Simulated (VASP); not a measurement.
The system is MgH2.

```
CELL_PARAMETERS angstrom
4.47907 0.00000 0.00000
0.00000 5.39262 0.00000
0.00000 0.00000 4.89550
ATOMIC_POSITIONS crystal
Mg 0.00391 0.33510 0.74961
Mg 0.49701 0.16933 0.24643
Mg 0.99906 0.65956 0.25211
Mg 0.49323 0.83186 0.75325
H 0.26882 0.11673 0.58420
H 0.78464 0.38721 0.41656
H 0.23149 0.38319 0.08129
H 0.72447 0.11089 0.91888
H 0.27821 0.89240 0.07700
H 0.77903 0.61792 0.91774
H 0.22498 0.60703 0.58271
H 0.71323 0.89203 0.41266
```

This cell differs from its parent crystal: atoms moved at random.

- Program: VASP 6.6.1
- Task: relaxation of the atoms
- Functional: r2SCAN
- Potentials or basis: VASP PAW PBE potentials, release 64 (Mg, H)
- Cutoff: 500 eV
- k mesh: 5 × 4 × 5
- Occupations: gaussian, width 0.03 eV
- Spin: no spin polarisation

At the start: pressure -0.0 GPa; volume 9.85 Å³/atom.

How do energy, volume and symmetry change on relaxing?

Over 20 steps the energy falls by 4.4 meV/atom at a fixed cell; space group P2_1 (No. 4, to 0.1 Å) before, Pbcn (No. 60, to 0.1 Å).

Step by step:
```csv
step,energy change (eV),largest force (eV/Å),pressure (GPa)
1,0.0000,0.3553,-0.03
2,-0.0310,0.2086,-0.13
3,-0.0441,0.1414,-0.18
4,-0.0475,0.0968,-0.19
5,-0.0501,0.0550,-0.22
6,-0.0512,0.0425,-0.23
7,-0.0520,0.0332,-0.26
8,-0.0524,0.0205,-0.28
9,-0.0525,0.0304,-0.29
10,-0.0528,0.0146,-0.31
11,-0.0528,0.0133,-0.31
12,-0.0529,0.0079,-0.32
13,-0.0529,0.0082,-0.32
14,-0.0529,0.0048,-0.32
15,-0.0529,0.0049,-0.32
16,-0.0529,0.0025,-0.32
17,-0.0529,0.0035,-0.32
18,-0.0529,0.0020,-0.32
19,-0.0529,0.0024,-0.32
20,-0.0529,0.0008,-0.32
```

Final structure:
```
Mg H
1.0
     4.47907    0.00000    0.00000
     0.00000    5.39262    0.00000
     0.00000    0.00000    4.89550
Mg H
4 8
Direct
  0.99984 0.33439 0.74937
  0.49986 0.16617 0.24937
  0.99983 0.66618 0.24937
  0.49982 0.83438 0.74936
  0.27199 0.11025 0.57976
  0.77200 0.39027 0.41896
  0.22768 0.39031 0.07977
  0.72773 0.11024 0.91899
  0.27198 0.89033 0.07975
  0.77199 0.61026 0.91899
  0.22770 0.61023 0.57976
  0.72764 0.89025 0.41898
```

Caveat: the cell differs from its parent crystal (atoms moved at random); the PAW data sets were made with another functional, which shifts forces and pressure a little.

Timing: the r2SCAN relaxation behind this (12 atoms in its input) took 26 min (wall time) on one MPI rank of Intel Xeon 6975P-C (Granite Rapids). Command: `mpirun -np 1 vasp_std > vasp.out`. The host was shared with other jobs, which can slow a run.
